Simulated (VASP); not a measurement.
Write the native input for VASP 6.6.1 that does the following.

* Task: single point
* Functional: r2SCAN
* Potentials or basis: VASP PAW PBE potentials, release 64 (C, O)
* Cutoff: 520 eV
* k mesh: 8 × 8 × 8
* Occupations: gaussian, width 0.02 eV
* Spin: no spin polarisation
* Dipole correction: no
* Further INCAR settings: ALGO = Normal; EDIFF = 1e-06; NBANDS = 25

The system is CO2.

```xyz
6
Lattice="-1.9548 1.9548 2.9675 1.9548 -1.9548 2.9675 1.9548 1.9548 -2.9675" Properties=species:S:1:pos:R:3 pbc="T T T"
C     0.0000    0.0000    0.0000
C     0.0000    1.9548    1.4838
O     0.6543    0.9774    0.7419
O     0.9774    2.6091    2.2256
O    -0.9774    1.3005    2.2256
O    -0.6543    2.9322    0.7419
```

One way to write it, as run:

POSCAR

```
CO2
1.0
   -1.9548155986      1.9548155986      2.9675093559
    1.9548155986     -1.9548155986      2.9675093559
    1.9548155986      1.9548155986     -2.9675093559
C O
2 4
Direct
    0.0000000000      0.0000000000      0.0000000000
    0.7500000000      0.2500000000      0.5000000000
    0.3750000000      0.2923486537      0.4173486537
    1.0423486537      0.6250000000      0.9173486537
    0.7076513463      0.1250000000      0.0826513463
    0.8750000000     -0.0423486537      0.5826513463
```

INCAR.step1

```
SYSTEM = CO2
PREC     = Accurate       ! precision mode
ENCUT    = 520            ! plane-wave cutoff, eV
ISMEAR   = 0              ! smearing method
SIGMA    = 0.02           ! smearing width, eV
LREAL    = .FALSE.        ! projectors in reciprocal space
LASPH    = .TRUE.         ! aspherical terms in the spheres
NELM     = 60             ! most SCF steps
NBANDS   = 25             ! bands
GGA      = PE             ! functional
ALGO     = Normal         ! electronic algorithm
EDIFF    = 1E-4           ! SCF threshold, eV
LWAVE    = .TRUE.         ! write WAVECAR
LCHARG   = .FALSE.        ! write CHGCAR
```

INCAR.step2

```
SYSTEM = CO2
PREC     = Accurate       ! precision mode
ENCUT    = 520            ! plane-wave cutoff, eV
EDIFF    = 1E-6           ! SCF threshold, eV
ISMEAR   = 0              ! smearing method
SIGMA    = 0.02           ! smearing width, eV
LREAL    = .FALSE.        ! projectors in reciprocal space
LASPH    = .TRUE.         ! aspherical terms in the spheres
NELM     = 60             ! most SCF steps
ALGO     = Normal         ! electronic algorithm
ISIF     = 2              ! what is computed and relaxed
LWAVE    = .FALSE.        ! write WAVECAR
LCHARG   = .TRUE.         ! write CHGCAR
METAGGA  = R2SCAN         ! meta-GGA
LMIXTAU  = .TRUE.       
LELF     = .TRUE.         ! ELF
LVHAR    = .TRUE.       
NBANDS   = 25             ! bands
ISTART   = 1
```

KPOINTS

```
regular mesh
0
G
  8 8 8
  0 0 0
```

Potentials or basis: VASP PAW PBE potentials, release 64 (C, O).

Command:

```console
$ cat potpaw_PBE.64/C/POTCAR potpaw_PBE.64/O/POTCAR > POTCAR
$ cp INCAR.step1 INCAR
$ mpirun -np 1 vasp_std > vasp.out
$ cp INCAR.step2 INCAR
$ mpirun -np 1 vasp_std > vasp.out
```

Results of the run:

```json
{
 "Pressure": "2.2 GPa",
 "Largest force": "0.129 eV/Å",
 "Band gap on the k mesh": "8.48 eV (least direct gap 8.88 eV)"
}
```

Caveat: the PAW data sets were made with another functional, which shifts forces and pressure a little.

Run time: 7.1 min on 1 thread of Intel Xeon 8259CL, with other jobs on the host, peak memory 0.19 GiB.
